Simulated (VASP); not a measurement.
## AlAs: vibrations by perturbation theory with LDA

AlAs:

```
Al As
1.0
     2.84066    2.84066    0.00000
    -2.84066    2.84066    0.00000
     0.00000    2.84066    2.84066
Al As
1 1
Cartesian
  0.0000 0.0000 0.0000
  1.4203 4.2610 1.4203
```

| Property | Result |
| --- | --- |
| Program | VASP 6.6.1 |
| Task | vibrations by perturbation theory |
| Functional | LDA |
| Potentials or basis | VASP PAW LDA potentials, release 64 (Al, As) |
| Cutoff | 500 eV |
| k mesh | 8 × 8 × 8 |
| Occupations | gaussian, width 0.01 eV |
| Spin | no spin polarisation |
| Dipole correction | no |
| Further INCAR settings | ALGO = Normal; EDIFF = 1e-08; IBRION = 8; NSW = 1 |

The highest phonon frequency at Γ, LO-TO splitting left out is 349 cm⁻¹.

Phonon frequencies in cm⁻¹ (negative: imaginary):
```tsv
q point	frequencies
(0.000, 0.000, 0.000)	0 0 0 349 349 349
```

Run time: 69 s on 1 thread of AMD EPYC 7R13 Processor (Zen 3), with other jobs on the host, peak memory 0.2 GiB.

Caveat: the cell stands under pressure or tension, which shifts response properties.
